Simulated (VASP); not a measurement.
# ZnO (P6_3mc) in VASP: a series of runs, part 2 of 2

VASP 6.6.1. Earlier steps stand in the parts before.

## 3. Single point, PBE (z stretched by +3 %, then relaxed in part)

The input, INCAR:

```
PREC = Accurate
ENCUT = 600
EDIFF = 1E-6
ISMEAR = -1
SIGMA = 0.02
LREAL = F
LASPH = T
NELM = 120
ALGO = Normal
ISIF = 2
LWAVE = F
LCHARG = F
GGA = PE
NBANDS = 26
GGA_COMPAT = F
```

The input, KPOINTS:

```
regular mesh
0
Gamma
  11 11 6
```

The input, POSCAR:

```
ZnO
1.0
    3.2494000000      0.0000000000      0.0000000000
   -1.6247000000      2.8140629471      0.0000000000
    0.0000000000      0.0000000000      5.3599140000
Zn O
2 2
Direct
    0.3333333333      0.6666666667      0.0041755342
    0.6666666667      0.3333333333      0.5041755342
    0.3333333333      0.6666666667      0.3779244658
    0.6666666667      0.3333333333      0.8779244658
```

Potentials or basis: VASP PAW PBE potentials, release 64 (Zn, O).

On the command line:

```console
> cat potpaw_PBE.64/Zn/POTCAR potpaw_PBE.64/O/POTCAR > POTCAR
> mpirun -np 1 vasp_std > vasp.out
```

OUTCAR:

```text
PREC = Accurate
   ENCUT = 600
   EDIFF = 1E-6
   ISMEAR = -1
   LREAL = F
   LASPH = T
   NELM = 120
   ISIF = 2
   GGA = PE

 ion  position               nearest neighbor table
   1  0.333  0.667  0.004-   4 1.99   4 1.99   4 1.99   3 2.00
   2  0.667  0.333  0.504-   3 1.99   3 1.99   3 1.99   4 2.00
   3  0.333  0.667  0.378-   2 1.99   2 1.99   2 1.99   1 2.00
   4  0.667  0.333  0.878-   1 1.99   1 1.99   1 1.99   2 2.00

  LATTYP: Found a hexagonal cell.
 ALAT       =     3.2494000000
[... 894 lines left out ...]

  FORCE on cell =-STRESS in cart. coord.  units (eV):
  Direction    XX          YY          ZZ          XY          YZ          ZX
  --------------------------------------------------------------------------------------
  -------------------------------------------------------------------------------------
  Total        0.7072900      0.7072900     -0.0364877      0.0000000      0.0000000     -0.0000000
  in kB       23.1213567     23.1213567     -1.1927861      0.0000000      0.0000000     -0.0000000
  external PRESSURE =      15.0166424 kB  Pullay stress =       0.0000000 kB

 VOLUME and BASIS-vectors are now :
 -----------------------------------------------------------------------------
  energy-cutoff  :      600.00
  volume of cell :       49.01
      direct lattice vectors                 reciprocal lattice vectors
     3.249400000  0.000000000  0.000000000     0.307749123  0.177679039  0.000000000
    -1.624700000  2.814062947  0.000000000     0.000000000  0.355358078  0.000000000
     0.000000000  0.000000000  5.359914000     0.000000000  0.000000000  0.186570158

 POSITION                                       TOTAL-FORCE (eV/Angst)
 -----------------------------------------------------------------------------------
     -0.00000      1.87604      0.02238        -0.000000      0.000000      0.001955
      1.62470      0.93802      2.70234         0.000000     -0.000000      0.001955
     -0.00000      1.87604      2.02564         0.000000     -0.000000     -0.001955
      1.62470      0.93802      4.70560        -0.000000      0.000000     -0.001955
 -----------------------------------------------------------------------------------
    total drift:                                0.000000      0.000001     -0.000332

  FREE ENERGIE OF THE ION-ELECTRON SYSTEM (eV)
  ---------------------------------------------------
  free  energy   TOTEN  =       -17.8567741104 eV

  energy  without entropy=      -17.8567741104  energy(sigma->0) =      -17.85677411
```

stdout:

```text
POSCAR found type information on POSCAR ZnO
 POSCAR found :  2 types and       4 ions
 scaLAPACK will be used
 LDA part: xc-table for (Slater+PW92), standard interpolation
 POSCAR, INCAR and KPOINTS ok, starting setup
 FFT: planning ... GRIDC
 FFT: planning ... GRID_SOFT
 FFT: planning ... GRID
 WAVECAR not read
 entering main loop
```

Run time: 2.1 min. Hardware: 1 thread of AMD EPYC 7R43 (Zen 3), shared host; peak memory 0.19 GiB.

What came out:

```yaml
Free_energy: -17.8568 eV
Pressure: 1.5 GPa
Band_gap_on_the_k_mesh: 0.71 eV
```

Stress tensor (GPa, compression positive):
```
 2.31  0.00  0.00
 0.00  2.31  0.00
 0.00  0.00 -0.12
```

Caveat: the cell differs from its parent crystal (z stretched by +3 %, then relaxed in part); semilocal functionals underestimate gaps, and a narrow one can read as zero.

## 4. Single point, PBE

This run uses another cell than the first one, of 11.90 Å³/atom.

The input, INCAR:

```
SYSTEM = ZnO
ALGO = Normal ; EDIFF = 1E-6
ENCUT = 1340 ; GGA = PE
GGA_COMPAT = .FALSE. ; ISIF = 2
ISMEAR = -1 ; LASPH = .TRUE.
LCHARG = .FALSE. ; LREAL = .FALSE.
LWAVE = .FALSE. ; NBANDS = 26
NELM = 120 ; PREC = Accurate
SIGMA = 0.02
```

The input, KPOINTS:

```
k-points
0
G
  11 11 6
  0 0 0
```

The input, POSCAR:

```
ZnO
1.0
    3.2494000000      0.0000000000      0.0000000000
   -1.6247000000      2.8140629471      0.0000000000
    0.0000000000      0.0000000000      5.2038000000
Zn O
2 2
Direct
    0.3333333333      0.6666666667      0.0004799579
    0.6666666667      0.3333333333      0.5004799579
    0.3333333333      0.6666666667      0.3816200421
    0.6666666667      0.3333333333      0.8816200421
```

Potentials or basis: VASP PAW PBE potentials, release 64 (Zn, O_h).

On the command line:

```console
> cat potpaw_PBE.64/Zn/POTCAR potpaw_PBE.64/O_h/POTCAR > POTCAR
> mpirun -np 1 vasp_std > vasp.out
```

It took 4.8 min on 1 thread of Intel Xeon Platinum 8488C (Sapphire Rapids), shared host; peak memory 0.49 GiB.

The run converged. Its results:

| Property | Result |
| --- | --- |
| Free energy | -17.8375 eV |
| Pressure | 5.8 GPa |
| Band gap on the k mesh | 0.79 eV |

Stress tensor (GPa, compression positive):
```
5.60 0.00 0.00
0.00 5.60 0.00
0.00 0.00 6.34
```

Levels at points of the mesh, in eV from the valence-band top:
```tsv
k point	band 14	band 15	band 16	band 17	band 18	band 19	band 20	band 21	band 22	band 23
(0.00, 0.00, 0.00)	-0.79	-0.79	-0.09	0.00	0.00	0.79	5.20	8.26	12.85	12.85
(0.00, 0.00, 0.50)	-2.23	-0.39	-0.39	-0.39	-0.39	3.46	3.46	10.11	10.11	13.13
```

Caveat: the cell stands under pressure; semilocal functionals underestimate gaps, and a narrow one can read as zero.

## 5. Overview

```tsv
potentials or basis	cell	cutoff (eV)	gap on the mesh (eV)	pressure (GPa)
VASP PAW PBE potentials, release 64 (Zn, O)	a = 3.249, b = 3.249, c = 5.308 Å, angles 90.0, 90.0, 120.0°, 4 atoms, atomic positions A	600	0.74	2.9
VASP PAW PBE potentials, release 64 (Zn, O)	a = 3.249, b = 3.249, c = 5.360 Å, angles 90.0, 90.0, 120.0°, 4 atoms, atomic positions B	600	0.71	1.5
VASP PAW PBE potentials, release 64 (Zn, O_h)	a = 3.249, b = 3.249, c = 5.204 Å, angles 90.0, 90.0, 120.0°, 4 atoms, atomic positions C	1340	0.79	5.8
```

Alike in all rows: task single point; level PBE; no spin polarisation; k mesh 11 × 11 × 6; smearing fermi-dirac 0.02 eV.

Caveats: semilocal functionals underestimate gaps, and a narrow one can read as zero; the cell stands under pressure (at least some runs).

Absolute energies hang on the potentials; compare differences alone.
